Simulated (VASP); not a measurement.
# MoSeS in VASP: single point with PBEsol+D4

Aim: the single point of MoSeS with PBEsol+D4.

Program: VASP 6.6.1. These are calculated values, not measurements. Logs are shortened: lines on timing, memory, paths and dates and some standing lists are left out, and cuts for length are marked.

## (1) The cell of the first run

The cell holds a slab with vacuum, 3 atoms: a = 3.190 Å, b = 3.190 Å, c = 21.400 Å, α = 90.00°, β = 90.00°, γ = 120.00°.

## (2) Single point, PBEsol+D4

Input file INCAR:

```
SYSTEM = MoSeS
PREC     = Accurate       ! precision mode
ENCUT    = 400            ! plane-wave cutoff, eV
EDIFF    = 1E-6           ! SCF threshold, eV
ISMEAR   = 0              ! smearing method
SIGMA    = 0.04           ! smearing width, eV
LREAL    = .FALSE.        ! projectors in reciprocal space
LASPH    = .TRUE.         ! aspherical terms in the spheres
NELM     = 120            ! most SCF steps
ALGO     = Normal         ! electronic algorithm
ISIF     = 2              ! what is computed and relaxed
LWAVE    = .FALSE.        ! write WAVECAR
LCHARG   = .TRUE.         ! write CHGCAR
LDIPOL   = .TRUE.       
IDIPOL   = 3            
DIPOL    = 0.5 0.5 0.424
GGA      = PS             ! functional
IVDW     = 13             ! dispersion correction
LELF     = .TRUE.         ! ELF
LVHAR    = .TRUE.       
LVACPOTAV= .TRUE.       
NBANDS   = 20             ! bands
GGA_COMPAT= .FALSE.      
NELMDL   = -8
```

Input file KPOINTS:

```
regular mesh
0
G
  12 12 1
  0 0 0
```

Input file POSCAR:

```
MoSeS
1.0
    3.1904866898      0.0000000000      0.0000000000
   -1.5952433449      2.7630425238      0.0000000000
    0.0000000000      0.0000000000     21.4000000000
S Mo Se
1 1 1
Direct
    0.6666666667      0.3333333333      0.3503497839
    0.3333333333      0.6666666667      0.4216559004
    0.6666666667      0.3333333333      0.5011992950
```

Potentials or basis: VASP PAW PBE potentials, release 64 (S, Mo_sv, Se).

The run is started by

```
$ cat potpaw_PBE.64/S/POTCAR potpaw_PBE.64/Mo_sv/POTCAR potpaw_PBE.64/Se/POTCAR > POTCAR
$ mpirun -np 1 vasp_std > vasp.out
```

OUTCAR:

```text
SYSTEM = MoSeS
   PREC = Accurate
   ENCUT = 400
   EDIFF = 1E-6
   ISMEAR = 0
   LREAL = .FALSE.
   LASPH = .TRUE.
   NELM = 120
   ISIF = 2
   GGA = PS
   IVDW = 13
   NELMDL = -8

 ion  position               nearest neighbor table
   1  0.667  0.333  0.350-   2 2.39   2 2.39   2 2.39
   2  0.333  0.667  0.422-   1 2.39   1 2.39   1 2.39   3 2.51   3 2.51   3 2.51
   3  0.667  0.333  0.501-   2 2.51   2 2.51   2 2.51

  LATTYP: Found a hexagonal cell.
 ALAT       =     3.1904866898
 C/A-ratio  =     6.7074406135

  Lattice vectors:

 A1 = (   3.1904866898,   0.0000000000,   0.0000000000)
 A2 = (  -1.5952433449,   2.7630425238,   0.0000000000)
 A3 = (   0.0000000000,   0.0000000000,  21.4000000000)

Analysis of symmetry for initial positions (statically):
=====================================================================
 Subroutine PRICEL returns:
 Original cell was already a primitive cell.

 Routine SETGRP: Setting up the symmetry group for a
 hexagonal supercell.

 Subroutine GETGRP returns: Found  6 space group operations
 (whereof  6 operations were pure point group operations)
 out of a pool of 24 trial point group operations.

The static configuration has the point symmetry C_3v.

Analysis of symmetry for dynamics (positions and initial velocities):
=====================================================================
 Subroutine PRICEL returns:
 Original cell was already a primitive cell.

 Routine SETGRP: Setting up the symmetry group for a
 hexagonal supercell.

 Subroutine GETGRP returns: Found  6 space group operations
 (whereof  6 operations were pure point group operations)
 out of a pool of 24 trial point group operations.

The dynamic configuration has the point symmetry C_3v.

 Subroutine INISYM returns: Found  6 space group operations
 (whereof  6 operations are pure point group operations),
 and found     1 'primitive' translations

----------------------------------------------------------------------------------------

                                     Primitive cell

  volume of cell :     188.6506

  direct lattice vectors                    reciprocal lattice vectors
     3.190486690  0.000000000  0.000000000     0.313431804  0.180959937  0.000000000
    -1.595243345  2.763042524  0.000000000     0.000000000  0.361919873  0.000000000
     0.000000000  0.000000000 21.400000000     0.000000000  0.000000000  0.046728972

  length of vectors
     3.190486690  3.190486690 21.400000000     0.361919873  0.361919873  0.046728972

  position of ions in fractional coordinates (direct lattice)
     0.666666667  0.333333333  0.350349784
     0.333333333  0.666666667  0.421655900
     0.666666667  0.333333333  0.501199295

  ion indices of the primitive-cell ions
   primitive index   ion index
                 1           1
                 2           2
                 3           3

----------------------------------------------------------------------------------------

 KPOINTS: regular mesh

Automatic generation of k-mesh.
 Grid dimensions read from file:
 generate k-points for:   12   12    1

 Generating k-lattice:

  Cartesian coordinates                     Fractional coordinates (reciprocal lattice)
     0.026119317  0.015079995  0.000000000     0.083333333  0.000000000  0.000000000
     0.000000000  0.030159989  0.000000000     0.000000000  0.083333333  0.000000000
     0.000000000  0.000000000  0.046728972     0.000000000  0.000000000  1.000000000

  Length of vectors
     0.030159989  0.030159989  0.046728972

  Shift w.r.t. Gamma in fractional coordinates (k-lattice)
     0.000000000  0.000000000  0.000000000

 Subroutine IBZKPT returns following result:
 ===========================================

 Found     19 irreducible k-points:

 Following reciprocal coordinates:
            Coordinates               Weight
  0.000000  0.000000  0.000000      1.000000
  0.083333 -0.000000  0.000000      6.000000
  0.166667 -0.000000  0.000000      6.000000
  0.250000  0.000000  0.000000      6.000000
  0.333333 -0.000000  0.000000      6.000000
  0.416667 -0.000000  0.000000      6.000000
[... 11 lines left out ...]
  0.333333  0.250000  0.000000     12.000000
  0.333333  0.333333  0.000000      2.000000
   k-points           NKPTS =     19   k-points in BZ     NKDIM =     19   number of bands    NBANDS=     20
   number of dos      NEDOS =    301   number of ions     NIONS =      3
   total plane-waves  NPLWV =  80640
   dimension x,y,z NGX =    24 NGY =   24 NGZ =  140
   dimension x,y,z NGXF=    48 NGYF=   48 NGZF=  280
   ions per type =               1   1   1
   NGX,Y,Z   is equivalent  to a cutoff of  12.51, 12.51, 10.88 a.u.
   NGXF,Y,Z  is equivalent  to a cutoff of  25.01, 25.01, 21.75 a.u.
 SYSTEM =  MoSeS
   PREC   = accura    normal or accurate (medium, high low for compatibility)
   ISTART =      0    job   : 0-new  1-cont  2-samecut
   ICHARG =      2    charge: 1-file 2-atom 10-const
   ISPIN  =      1    spin polarized calculation?
   LNONCOLLINEAR =      F non collinear calculations
   LSORBIT =      F    spin-orbit coupling
   LASPH  =      T    aspherical Exc in radial PAW
   ENCUT  =  400.0 eV  29.40 Ry    5.42 a.u.   5.20  5.20 34.90*2*pi/ulx,y,z
   NELM   =    120;   NELMIN=  2; NELMDL= -8     # of ELM steps
   EDIFF  = 0.1E-05   stopping-criterion for ELM
   LREAL  =      F    real-space projection
   EDIFFG = 0.1E-04   stopping-criterion for IOM
   NSW    =      0    number of steps for IOM
   IBRION =     -1    ionic relax: 0-MD 1-quasi-New 2-CG
   NFREE  =      0    steps in history (QN), initial steepest desc. (CG)
   ISIF   =      2    stress and relaxation
   ISYM   =      2    0-nonsym 1-usesym 2-fastsym
   POTIM  = 0.5000    time-step for ionic-motion
   TEBEG  =    0.0;   TEEND  =   0.0 temperature during run
   PSTRESS=    0.0 pullay stress
   NELECT =      26.0000    total number of electrons
   NUPDOWN=      -1.0000    fix difference up-down
   EMIN   =  10.00;   EMAX   =-10.00  energy-range for DOS
   EFERMI =   0.00;   METHOD = LEGACY
   ISMEAR =     0;   SIGMA  =   0.04  broadening in eV -4-tet -1-fermi 0-gaus
   EFERMI_NEDOS =   21; number of points for ismear=-14 and -15
   IALGO  =     38    algorithm
   IMIX   =      4    mixing-type and parameters
     AMIX     =   0.40;   BMIX     =  1.00
     AMIX_MAG =   1.60;   BMIX_MAG =  1.00
  volume/ion in A,a.u.               =      62.88       424.36
  Fermi-wavevector in a.u.,A,eV,Ry     =   0.845629  1.598007  9.729368  0.715088
  Thomas-Fermi vector in A             =   1.960848
   LORBIT       =      0    0 simple, 1 ext, 2 COOP (PROOUT), +10 PAW based schemes
   GGA     = PS    functional components
   LHFCALC =     F    Hartree Fock is set to
   AEXX    =    0.0000 exact exchange contribution
   IVDW    =    13    specifies the selected vdW correction
   LEPSILON=     F    determine dielectric tensor
   LRPA    =     F    only Hartree local field effects (RPA)
 non-spin polarized calculation
 Gauss-broadening in eV      SIGMA  =   0.04
  energy-cutoff  :      400.00
  volume of cell :      188.65
 maximum number of plane-waves:      3455
 NGX is ok and might be reduce to    24
   NGX = 11   NGY = 11   NGZ = 69

 number of electron      26.0000004 magnetization

 dipolmoment           0.000000      0.000000     -0.034602 electrons x Angstroem

 Free energy of the ion-electron system (eV)
  ---------------------------------------------------
  ext. energy  EPLUGINS =         0.00000000
  ---------------------------------------------------
  free energy    TOTEN  =       -22.47837944 eV

  energy without entropy =      -22.47837944  energy(sigma->0) =      -22.47837944

 E-fermi :  -1.8705     XC(G=0):  -3.7335

 val. band max:       -2.0474236726   @ k =   0.3333   0.3333   0.0000
 cond. band min:      -0.3105467007   @ k =   0.1667   0.1667   0.0000
 fundamental gap:      1.7368769718
 Fermi energy:        -1.8705469990

 k-point     1 :       0.0000    0.0000    0.0000
  band No.  band energies     occupation
      1     -62.6939      2.00000
      2     -36.9220      2.00000
      3     -36.6645      2.00000
      4     -36.6645      2.00000
      5     -16.4597      2.00000
      6     -15.0871      2.00000
[... 12 lines left out ...]
     19       3.6137      0.00000
     20       3.7325      0.00000

 k-point     2 :       0.0833   -0.0000    0.0000
  band No.  band energies     occupation
      1     -62.6914      2.00000
      2     -36.9166      2.00000
      3     -36.6899      2.00000
      4     -36.6703      2.00000
      5     -16.3536      2.00000
      6     -15.0345      2.00000
[... 12 lines left out ...]
     19       3.7575      0.00000
     20       3.9280      0.00000

 k-point     3 :       0.1667   -0.0000    0.0000
  band No.  band energies     occupation
      1     -62.6846      2.00000
      2     -36.9026      2.00000
      3     -36.7589      2.00000
      4     -36.6861      2.00000
      5     -16.0498      2.00000
      6     -14.8847      2.00000
[... 12 lines left out ...]
     19       4.1584      0.00000
     20       4.3522      0.00000

 k-point     4 :       0.2500    0.0000    0.0000
  band No.  band energies     occupation
      1     -62.6753      2.00000
      2     -36.8834      2.00000
      3     -36.8519      2.00000
      4     -36.7074      2.00000
      5     -15.5938      2.00000
      6     -14.6632      2.00000
[... 314 lines left out ...]
 k-point    18 :       0.3333    0.2500    0.0000
  band No.  band energies     occupation
      1     -62.6533      2.00000
      2     -36.9705      2.00000
      3     -36.8571      2.00000
      4     -36.8375      2.00000
      5     -14.2482      2.00000
      6     -13.9817      2.00000
[... 12 lines left out ...]
     19       5.9222      0.00000
     20       7.0355      0.00000

 k-point    19 :       0.3333    0.3333    0.0000
  band No.  band energies     occupation
      1     -62.6521      2.00000
      2     -36.9428      2.00000
      3     -36.8999      2.00000
      4     -36.8347      2.00000
      5     -14.1644      2.00000
      6     -13.9270      2.00000
[... 12 lines left out ...]
     19       5.1354      0.00000
     20       7.4127      0.00000

------------------------ aborting loop because EDIFF is reached ----------------------------------------

  DFT-D4 for vdW energy calculation

  Edisp (eV):   -0.54016

  FORCE on cell =-STRESS in cart. coord.  units (eV):
  Direction    XX          YY          ZZ          XY          YZ          ZX
  --------------------------------------------------------------------------------------
  -------------------------------------------------------------------------------------
  Total      -0.20542    -0.20542    -0.09786     0.00000     0.00000     0.00000
  in kB      -1.74459    -1.74459    -0.83112     0.00000     0.00000     0.00000
  external pressure =       -1.44 kB  Pullay stress =        0.00 kB

 VOLUME and BASIS-vectors are now :
 -----------------------------------------------------------------------------
  energy-cutoff  :      400.00
  volume of cell :      188.65
      direct lattice vectors                 reciprocal lattice vectors
     3.190486690  0.000000000  0.000000000     0.313431804  0.180959937  0.000000000
    -1.595243345  2.763042524  0.000000000     0.000000000  0.361919873  0.000000000
     0.000000000  0.000000000 21.400000000     0.000000000  0.000000000  0.046728972

 POSITION                                       TOTAL-FORCE (eV/Angst)
 -----------------------------------------------------------------------------------
      1.59524      0.92101      7.49749        -0.000000      0.000000     -0.003771
     -0.00000      1.84203      9.02344         0.000000     -0.000000      0.001147
      1.59524      0.92101     10.72566        -0.000000      0.000000      0.002625
 -----------------------------------------------------------------------------------
    total drift:                                0.000000      0.000000     -0.000127

  FREE ENERGIE OF THE ION-ELECTRON SYSTEM (eV)
  ---------------------------------------------------
  free  energy   TOTEN  =       -23.0185439758 eV

  energy  without entropy=      -23.0185439758  energy(sigma->0) =      -23.01854398

 vacuum level on the upper side and lower side of the slab         3.253         3.963
```

It took 48 s on 1 thread of Intel Xeon 8481C, shared host; peak memory 0.27 GiB.

What came out:

| Quantity | Value |
| --- | --- |
| Free energy | -23.0185 eV |
| Largest force | 0.004 eV/Å |
| Band gap on the k mesh | 1.74 eV (least direct gap 1.75 eV) |
| Dispersion energy per atom | -0.180 eV |

Forces in eV/Å, atoms in the order of the input:
```
S    0.000  0.000 -0.004
Mo   0.000  0.000  0.001
Se   0.000  0.000  0.003
```

Levels at points of the mesh, in eV from the valence-band top:
```
           k point  band 10  band 11  band 12  band 13  band 14  band 15  band 16  band 17
(0.00, 0.00, 0.00)    -2.04    -1.13    -1.13    -0.12     2.99     2.99     3.36     3.36
(0.50, 0.00, 0.00)    -3.00    -1.96    -0.66    -0.63     2.29     2.67     3.81     4.39
```

Caveat: the PAW data sets were made with another functional, which shifts forces and pressure a little.
